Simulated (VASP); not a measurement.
## GaN: single point with PBE

Crystal: GaN.

```
CELL_PARAMETERS angstrom
-3.18000 0.00000 0.00000
-1.59000 -2.75396 0.00000
-1.27200 0.00000 10.33200
ATOMIC_POSITIONS crystal
Ga 0.97083 0.33333 0.90625
Ga 0.17083 0.33333 0.40625
Ga 0.60417 0.66667 0.15625
Ga 0.40417 0.66667 0.65625
N 0.29583 0.33333 0.09375
N 0.09583 0.33333 0.59375
N 0.52917 0.66667 0.34375
N 0.32917 0.66667 0.84375
```

* Program: VASP 6.6.1
* Task: single point
* Functional: PBE
* Potentials or basis: VASP PAW PBE potentials, release 64 (Ga_d, N)
* Cutoff: 520 eV
* k mesh: 10 × 10 × 3
* Occupations: gaussian, width 0.05 eV
* Spin: no spin polarisation
* Dipole correction: no
* Further INCAR settings: ALGO = Normal; EDIFF = 1e-07; NBANDS = 46

```yaml
Pressure: 6.1 GPa
Largest_force: 1.197 eV/Å
Band_gap_on_the_k_mesh: 1.23 eV, direct
```

Forces in eV/Å, atoms in the order of the input:
```
Ga  -0.732  0.301  0.334
Ga   0.011 -0.005 -0.362
Ga   0.088 -0.478  0.300
Ga  -0.045 -0.069 -0.403
N    0.838  0.681 -0.516
N   -0.003 -0.027  0.301
N    0.043  0.058  0.393
N   -0.200 -0.461 -0.047
```

Stress tensor (GPa, compression positive):
```
 0.67  0.66  4.20
 0.66  7.03  1.74
 4.20  1.74 10.50
```

Levels at points of the mesh, in eV from the valence-band top:
```csv
k point,band 34,band 35,band 36,band 37,band 38,band 39
"(0.00, 0.00, 0.00)",-0.37,-0.24,0.00,1.23,3.59,3.96
"(0.50, 0.00, 0.00)",-2.04,-1.49,-0.98,2.97,4.37,4.75
"(0.50, 0.50, 0.00)",-2.05,-1.39,-0.79,2.61,3.91,4.76
"(0.00, 0.50, 0.00)",-1.77,-1.62,-1.36,2.66,4.10,4.78
```

Wall time 7.4 min on 1 thread of Intel(R) Xeon(R) 6975P-C (Granite Rapids), on a shared host, peak memory 0.52 GiB.

Caveat: forces of over 1 eV/Å act on the atoms, so gaps and moduli don't describe the material at rest. As with any semilocal functional, this PBE gap is likely too small.
